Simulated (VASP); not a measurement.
SrIr2:

```xyz
6
Lattice="0.0000 3.8500 3.8500 3.8500 0.0000 3.8500 3.8500 3.8500 0.0000" Properties=species:S:1:pos:R:3 pbc="T T T"
Sr    0.0000    0.0000    0.0000
Sr    1.9250    1.9250    1.9250
Ir    4.8125    4.8125    4.8125
Ir    4.8125    2.8875    2.8875
Ir    2.8875    2.8875    4.8125
Ir    2.8875    4.8125    2.8875
```

- Program: VASP 6.6.1
- Task: relaxation of cell and atoms
- Functional: LDA
- Potentials or basis: VASP PAW LDA potentials, release 64 (Sr_sv, Ir_sv_GW)
- Cutoff: 560 eV
- k mesh: 6 × 6 × 6
- Occupations: methfessel-paxton, width 0.15 eV
- Spin: no spin polarisation

At the start: pressure -7.6 GPa; volume 19.02 Å³/atom.

**Question.** Where does the relaxation end?

**Answer.** Over 3 steps the energy falls by 20.8 meV/atom and the volume is 18.20 Å³/atom (-4.3 %); space group Fd-3m (No. 227, to 0.1 Å) before and after.

The path:
| step | energy change (eV) | largest force (eV/Å) | pressure (GPa) | volume (Å³) |
| --- | --- | --- | --- | --- |
| 1 | 0.0000 | 0.0000 | -7.57 | 114.13 |
| 2 | 0.3942 | 0.0000 | 19.76 | 99.92 |
| 3 | -0.1250 | 0.0000 | -0.26 | 109.20 |

Final structure:
```
Sr Ir
1.0
     0.00000    3.79370    3.79370
     3.79370    0.00000    3.79370
     3.79370    3.79370    0.00000
Sr Ir
2 4
Direct
  0.00000 0.00000 0.00000
  0.25000 0.25000 0.25000
  0.62500 0.62500 0.62500
  0.12500 0.62500 0.62500
  0.62500 0.62500 0.12500
  0.62500 0.12500 0.62500
```

Run time: the LDA cell relaxation behind this (6 atoms in its input) took 3.1 min of wall time on one MPI rank of AMD EPYC 9R45 (Zen 5). The command was `mpirun -np 1 vasp_std > vasp.out`. The host was shared with other jobs.
